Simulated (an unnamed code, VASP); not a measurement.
## One calculation of TaN, two programs

```
CELL_PARAMETERS angstrom
2.97666 0.00000 0.00000
-1.48833 2.57787 0.00000
0.00000 0.00000 2.92094
ATOMIC_POSITIONS crystal
Ta 0.00000 0.00000 0.50000
N 0.66667 0.33333 0.00000
```

Alike in both runs: task single point; functional PBE0; k mesh 6 × 6 × 6; occupations fermi-dirac, width 0.05 eV; no spin polarisation.

|  | VASP | unnamed code |
| --- | --- | --- |
| version | VASP 6.6.1 | unnamed code |
| potentials or method | VASP PAW PBE potentials, release 64 (Ta_pv, N) | unnamed-code PAW |
| plane-wave cutoff (eV) | 520 | 420 |
| valence electrons in the cell | 16 | 18 |

```csv
,VASP,unnamed code,unnamed code less VASP
gap on the k mesh at the Fermi level (eV),none,none,-
pressure (GPa),-17.0,-16.3,+0.72
"traceless stress, the component that is largest in VASP (GPa)",-0.91,-0.90,+0.015
```

A gap of «none» marks a metal or a gap that the smearing closes. With one functional, cell and mesh, what is left measures potentials, basis and numerics. VASP's potentials hold 16 valence electrons a cell and the unnamed code's 18, so a difference there can come from the potentials and not from the codes.

The k mesh is coarse, so the values compare programs but aren't converged. Neither program's run includes spin-orbit coupling.

Time and hardware:

- unnamed code: 18 s of wall time on 1 NVIDIA H100 GPU, with 2 threads of an AMD EPYC 7R13 (Zen 3).

Each run was timed once on a host shared with other jobs, which can slow it. A time includes anything else that the run computed. The unnamed code was a development build.
